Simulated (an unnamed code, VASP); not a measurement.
# AgBr in VASP and in the unnamed code

INCAR

```
SYSTEM = AgBr
PREC = Accurate
ENCUT = 500
EDIFF = 1E-6
ISMEAR = -1
SIGMA = 0.05
LREAL = .False.
LASPH = .True.
NELM = 120
ALGO = Normal
ISIF = 2
LWAVE = .False.
LCHARG = .True.
GGA = PS
LELF = .True.
LVHAR = .True.
NBANDS = 16
GGA_COMPAT = .False.
```

File KPOINTS:

```
Automatic mesh
0
Gamma
  8 8 8
  0 0 0
```

The input POSCAR:

```
AgBr
1.0
    0.0000000000      2.9264417423      2.9264417423
    2.9264417423      0.0000000000      2.9264417423
    2.9264417423      2.9264417423      0.0000000000
Ag Br
1 1
Direct
    0.0000000000      0.0000000000      0.0000000000
    0.5000000000      0.5000000000      0.5000000000
```

File input.yaml:

```yaml
crystal:
  lattice:
    - [0.0, 2.9264417423, 2.9264417423]
    - [2.9264417423, 0.0, 2.9264417423]
    - [2.9264417423, 2.9264417423, 0.0]
  atoms:
    - { symbol: Ag, position: [0.0, 0.0, 0.0] }
    - { symbol: Br, position: [0.5, 0.5, 0.5] }
kpoints:
  mp_grid: { grid: [8, 8, 8] }
scf:
  occupations: { method: fermi_dirac, width: 0.05 }
hamiltonian:
  xc: pbesol
  pseudopotentials: { kind: all_electron, lapw: { basis_error: 0.0005 } }
output:
  forces: true
  stress: true
  eigenvalues: true
```

Change from the starting cell: volume scaled by 1.06.

Alike in both runs: task single point; functional PBEsol; k mesh 8 × 8 × 8; occupations fermi-dirac, width 0.05 eV; no spin polarisation.

|  | VASP | unnamed code |
| --- | --- | --- |
| version | VASP 6.6.1 | unnamed code |
| potentials or method | VASP PAW PBE potentials, release 64 (Ag, Br), cutoff 500 eV | all-electron LAPW, scalar-relativistic |

VASP gave:

| Property | Result |
| --- | --- |
| gap on the k mesh at the Fermi level (eV) | 0.52 |
| least direct gap on the mesh (eV) | 2.27 |
| pressure (GPa) | -3.8 |

Task: Estimate the unnamed code's values.

Result: gap on the k mesh at the Fermi level (eV): 0.53; least direct gap on the mesh (eV): 2.27; pressure (GPa): -3.8.

VASP's potentials were made for PBE, not for PBEsol. The unnamed code ran all-electron here, and VASP with PAW potentials.

Run times:

- unnamed code: 8.4 s of wall time on 1 thread of an Arm Neoverse V1, started by `dft run input.yaml --threads 1 --pin off --max-ram 3072MiB --backend cpu --events-out ev --progress --plain --runs-dir out`.

Each run was timed once on a shared host, so it is rough. A run may also have computed things that aren't shown. The unnamed code was a development build. These times show the scale of the cost.
